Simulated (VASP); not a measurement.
# Li (Fm-3m) in VASP: relaxation of cell and atoms with PBEsol+D3(BJ)

Aim: the relaxation of cell and atoms of Li with PBEsol+D3(BJ).

All numbers are computed with VASP 6.6.1; they aren't measurements. Logs are shortened: lines on timing, memory, paths and dates and some standing lists are left out, and cuts for length are marked.

## Step 1: The cell of the first run

Symmetry: Fm-3m, No. 225, cubic system. The conventional cell has a = 4.404 Å, b = 4.404 Å, c = 4.404 Å, α = 90.00°, β = 90.00°, γ = 90.00°. Li (site symmetry m-3m) has 12 Li at 3.11 Å within 4.1 Å.

This isn't the form of Li at room conditions, which is bcc.

## Step 2: Relaxation of cell and atoms, PBEsol+D3(BJ)

INCAR

```
SYSTEM = Li
ALGO = Normal ; EDIFF = 1E-7
EDIFFG = -0.005 ; ENCUT = 750
GGA = PS ; GGA_COMPAT = .FALSE.
IBRION = 2 ; ISIF = 3
ISMEAR = 0 ; IVDW = 12
LASPH = .TRUE. ; LCHARG = .FALSE.
LREAL = .FALSE. ; LWAVE = .FALSE.
NELM = 120 ; NELMIN = 4
NSW = 100 ; PREC = Accurate
SIGMA = 0.1
```

KPOINTS

```
k-points
0
G
  16 16 16
  0 0 0
```

POSCAR

```
Li
1.0
    0.0000000000      2.2020000000      2.2020000000
    2.2020000000      0.0000000000      2.2020000000
    2.2020000000      2.2020000000      0.0000000000
Li
1
Direct
    0.0000000000      0.0000000000      0.0000000000
```

Potentials or basis: VASP PAW PBE potentials, release 64 (Li_sv).

Command:

```
cat potpaw_PBE.64/Li_sv/POTCAR > POTCAR
mpirun -np 1 vasp_std > vasp.out
```

OUTCAR:

```text
SYSTEM = Li
   EDIFF = 1E-7
   EDIFFG = -0.005
   ENCUT = 750
   GGA = PS
   IBRION = 2
   ISIF = 3
   ISMEAR = 0
   IVDW = 12
   LASPH = .TRUE.
   LREAL = .FALSE.
   NELM = 120
   NELMIN = 4
   NSW = 100
   PREC = Accurate
 IVDW          = 12

 ion  position               nearest neighbor table
   1  0.000  0.000  0.000-

  LATTYP: Found a face centered cubic cell.
 ALAT       =     4.4040000000

  Lattice vectors:

 A1 = (   0.0000000000,   2.2020000000,   2.2020000000)
 A2 = (   2.2020000000,   0.0000000000,   2.2020000000)
 A3 = (   2.2020000000,   2.2020000000,   0.0000000000)

Analysis of symmetry for initial positions (statically):
=====================================================================
 Subroutine PRICEL returns:
 Original cell was already a primitive cell.

 Routine SETGRP: Setting up the symmetry group for a
 face centered cubic supercell.

 Subroutine GETGRP returns: Found 48 space group operations
 (whereof 48 operations were pure point group operations)
 out of a pool of 48 trial point group operations.

The static configuration has the point symmetry O_h .

Analysis of symmetry for dynamics (positions and initial velocities):
=====================================================================
 Subroutine PRICEL returns:
 Original cell was already a primitive cell.

 Routine SETGRP: Setting up the symmetry group for a
 face centered cubic supercell.

 Subroutine GETGRP returns: Found 48 space group operations
 (whereof 48 operations were pure point group operations)
 out of a pool of 48 trial point group operations.

The dynamic configuration has the point symmetry O_h .

 Subroutine INISYM returns: Found 48 space group operations
 (whereof 48 operations are pure point group operations),
 and found     1 'primitive' translations

----------------------------------------------------------------------------------------

                                     Primitive cell

  volume of cell :      21.3541

  direct lattice vectors                    reciprocal lattice vectors
     0.000000000  2.202000000  2.202000000    -0.227066303  0.227066303  0.227066303
     2.202000000  0.000000000  2.202000000     0.227066303 -0.227066303  0.227066303
     2.202000000  2.202000000  0.000000000     0.227066303  0.227066303 -0.227066303

  length of vectors
     3.114098264  3.114098264  3.114098264     0.393290374  0.393290374  0.393290374

  position of ions in fractional coordinates (direct lattice)
     0.000000000  0.000000000  0.000000000

  ion indices of the primitive-cell ions
   primitive index   ion index
                 1           1

----------------------------------------------------------------------------------------

 KPOINTS: k-points

Automatic generation of k-mesh.
 Grid dimensions read from file:
 generate k-points for:   16   16   16

 Generating k-lattice:

  Cartesian coordinates                     Fractional coordinates (reciprocal lattice)
    -0.014191644  0.014191644  0.014191644     0.062500000  0.000000000  0.000000000
     0.014191644 -0.014191644  0.014191644     0.000000000  0.062500000  0.000000000
     0.014191644  0.014191644 -0.014191644     0.000000000  0.000000000  0.062500000

  Length of vectors
     0.024580648  0.024580648  0.024580648

  Shift w.r.t. Gamma in fractional coordinates (k-lattice)
     0.000000000  0.000000000  0.000000000

 Subroutine IBZKPT returns following result:
 ===========================================

 Found    145 irreducible k-points:

 Following reciprocal coordinates:
            Coordinates               Weight
  0.000000  0.000000  0.000000      1.000000
  0.062500  0.000000  0.000000      8.000000
  0.125000  0.000000  0.000000      8.000000
  0.187500  0.000000  0.000000      8.000000
  0.250000  0.000000  0.000000      8.000000
  0.312500  0.000000  0.000000      8.000000
[... 16 lines left out ...]
 -0.125000  0.062500  0.000000     24.000000
 -0.062500  0.062500  0.000000     12.000000
 [... further k-points ...]
   k-points           NKPTS =    145   k-points in BZ     NKDIM =    145   number of bands    NBANDS=      5
   number of dos      NEDOS =    301   number of ions     NIONS =      1
   total plane-waves  NPLWV =  21952
   dimension x,y,z NGX =    28 NGY =   28 NGZ =   28
   dimension x,y,z NGXF=    56 NGYF=   56 NGZF=   56
   ions per type =               1
   NGX,Y,Z   is equivalent  to a cutoff of  14.95, 14.95, 14.95 a.u.
   NGXF,Y,Z  is equivalent  to a cutoff of  29.90, 29.90, 29.90 a.u.
 SYSTEM =  Li
   PREC   = accura    normal or accurate (medium, high low for compatibility)
   ISTART =      0    job   : 0-new  1-cont  2-samecut
   ICHARG =      2    charge: 1-file 2-atom 10-const
   ISPIN  =      1    spin polarized calculation?
   LNONCOLLINEAR =      F non collinear calculations
   LSORBIT =      F    spin-orbit coupling
   LASPH  =      T    aspherical Exc in radial PAW
   ENCUT  =  750.0 eV  55.12 Ry    7.42 a.u.   6.95  6.95  6.95*2*pi/ulx,y,z
   NELM   =    120;   NELMIN=  4; NELMDL= -5     # of ELM steps
   EDIFF  = 0.1E-06   stopping-criterion for ELM
   LREAL  =      F    real-space projection
   EDIFFG = -.5E-02   stopping-criterion for IOM
   NSW    =    100    number of steps for IOM
   IBRION =      2    ionic relax: 0-MD 1-quasi-New 2-CG
   NFREE  =      1    steps in history (QN), initial steepest desc. (CG)
   ISIF   =      3    stress and relaxation
   ISYM   =      2    0-nonsym 1-usesym 2-fastsym
   POTIM  = 0.5000    time-step for ionic-motion
   TEBEG  =    0.0;   TEEND  =   0.0 temperature during run
   PSTRESS=    0.0 pullay stress
   NELECT =       3.0000    total number of electrons
   NUPDOWN=      -1.0000    fix difference up-down
   EMIN   =  10.00;   EMAX   =-10.00  energy-range for DOS
   EFERMI =   0.00;   METHOD = LEGACY
   ISMEAR =     0;   SIGMA  =   0.10  broadening in eV -4-tet -1-fermi 0-gaus
   EFERMI_NEDOS =   21; number of points for ismear=-14 and -15
   IALGO  =     38    algorithm
   IMIX   =      4    mixing-type and parameters
     AMIX     =   0.40;   BMIX     =  1.00
     AMIX_MAG =   1.60;   BMIX_MAG =  1.00
  volume/ion in A,a.u.               =      21.35       144.10
  Fermi-wavevector in a.u.,A,eV,Ry     =   0.851049  1.608250  9.854489  0.724285
  Thomas-Fermi vector in A             =   1.967122
   LORBIT       =      0    0 simple, 1 ext, 2 COOP (PROOUT), +10 PAW based schemes
   GGA     = PS    functional components
   LHFCALC =     F    Hartree Fock is set to
   AEXX    =    0.0000 exact exchange contribution
   IVDW    =    12    specifies the selected vdW correction
   LEPSILON=     F    determine dielectric tensor
   LRPA    =     F    only Hartree local field effects (RPA)
 conjugate gradient relaxation of ions
 non-spin polarized calculation
 Gauss-broadening in eV      SIGMA  =   0.10
  energy-cutoff  :      750.00
  volume of cell :       21.35
 maximum number of plane-waves:      1012
   NGX = 13   NGY = 13   NGZ = 13

--------------------------------------- Ionic step        1  -------------------------------------------

 number of electron       2.9999998 magnetization

 Free energy of the ion-electron system (eV)
  ---------------------------------------------------
  ext. energy  EPLUGINS =         0.00000000
  ---------------------------------------------------
  free energy    TOTEN  =        -1.96861557 eV

  energy without entropy =       -1.96637630  energy(sigma->0) =       -1.96749594

------------------------ aborting loop because EDIFF is reached ----------------------------------------

 Edisp (eV)   -0.14110

 E8    (eV) :    -0.0902

  FORCE on cell =-STRESS in cart. coord.  units (eV):
  Direction    XX          YY          ZZ          XY          YZ          ZX
  --------------------------------------------------------------------------------------
  -------------------------------------------------------------------------------------
  Total      -0.25655    -0.25655    -0.25655    -0.00000     0.00000     0.00000
  in kB     -19.24853   -19.24853   -19.24853    -0.00000     0.00000     0.00000
  external pressure =      -19.25 kB  Pullay stress =        0.00 kB
[... 137 lines left out ...]
  energy  without entropy=       -2.1278901785  energy(sigma->0) =       -2.12896834

--------------------------------------- Ionic step        5  -------------------------------------------

 number of electron       3.0000001 magnetization

 Free energy of the ion-electron system (eV)
  ---------------------------------------------------
  ext. energy  EPLUGINS =         0.00000000
  ---------------------------------------------------
  free energy    TOTEN  =        -1.96447074 eV

  energy without entropy =       -1.96231156  energy(sigma->0) =       -1.96339115

 E-fermi :   0.8911     XC(G=0):  -7.2697

 val. band max:        0.8552769495   @ k =   0.5000   0.0000   0.0000
 cond. band min:       0.8944314991   @ k =   0.5000   0.0625   0.0000
 fundamental gap:      0.0391545496
 Fermi energy:         0.8911003646

 k-point     1 :       0.0000    0.0000    0.0000
  band No.  band energies     occupation
      1     -44.8163      2.00000
      2      -2.7781      2.00000
      3      16.3415      0.00000
      4      16.3415      0.00000
      5      16.3415      0.00000

 k-point     2 :       0.0625    0.0000    0.0000
  band No.  band energies     occupation
      1     -44.8152      2.00000
      2      -2.7058      2.00000
      3      15.4867      0.00000
      4      16.1614      0.00000
      5      16.1614      0.00000
[... 169 lines left out ...]
 k-point    24 :      -0.0625    0.0625    0.0000
  band No.  band energies     occupation
      1     -44.8135      2.00000
      2      -2.5852      2.00000
      3      14.7578      0.00000
      4      15.0461      0.00000
      5      16.4205      0.00000

 [... further k-points ...]

------------------------ aborting loop because EDIFF is reached ----------------------------------------

 Edisp (eV)   -0.16558

 E8    (eV) :    -0.1061

  FORCE on cell =-STRESS in cart. coord.  units (eV):
  Direction    XX          YY          ZZ          XY          YZ          ZX
  --------------------------------------------------------------------------------------
  -------------------------------------------------------------------------------------
  Total      -0.00070    -0.00070    -0.00070     0.00000     0.00000     0.00000
  in kB      -0.06089    -0.06089    -0.06089     0.00000     0.00000     0.00000
  external pressure =       -0.06 kB  Pullay stress =        0.00 kB
[... 16 lines left out ...]
  FREE ENERGIE OF THE ION-ELECTRON SYSTEM (eV)
  ---------------------------------------------------
  free  energy   TOTEN  =        -2.1300540949 eV

  energy  without entropy=       -2.1278949153  energy(sigma->0) =       -2.12897451

 reached required accuracy - stopping structural energy minimisation
```

It took 68 s on 1 thread of Intel Xeon 8481C, shared host; peak memory 0.17 GiB.

What came out:

| Quantity | Value |
| --- | --- |
| Free energy | -2.1301 eV |
| Relaxed volume | 18.32 Å³/atom |
| Relaxed cell | a = 2.959 Å, b = 2.959 Å, c = 2.959 Å, α = 60.00°, β = 60.00°, γ = 60.00° |
| Space group after relaxing (to 0.1 Å) | Fm-3m (No. 225) |
| Energy gained by relaxing | 20.3 meV/atom |
| Ionic steps | 5 |
| Pressure after relaxing | 0.0 GPa |
| Band gap on the k mesh | zero (an odd number of electrons rules out a gap without spin polarisation) |
| Dispersion energy per atom | -0.166 eV |

The path:
```csv
step,energy change (eV),largest force (eV/Å),pressure (GPa),volume (Å³)
1,0.0000,0.0000,-1.92,21.35
2,-0.0085,0.0000,-1.55,20.57
3,-0.0195,0.0000,-0.46,18.87
4,-0.0203,0.0000,0.05,18.26
5,-0.0203,0.0000,-0.01,18.32
```

Final structure:
```cif
data_structure
_symmetry_space_group_name_H-M 'P 1'
_symmetry_Int_Tables_number 1
_cell_length_a 2.9590
_cell_length_b 2.9590
_cell_length_c 2.9590
_cell_angle_alpha 60.000
_cell_angle_beta 60.000
_cell_angle_gamma 60.000
_cell_volume 18.32
loop_
_atom_site_label
_atom_site_type_symbol
_atom_site_fract_x
_atom_site_fract_y
_atom_site_fract_z
_atom_site_occupancy
Li1 Li 0.00000 0.00000 0.00000 1
```

Caveat: the PAW data sets were made with another functional, which shifts forces and pressure a little.

The gap in the log of VASP goes by the Fermi energy; the results here count the filled bands.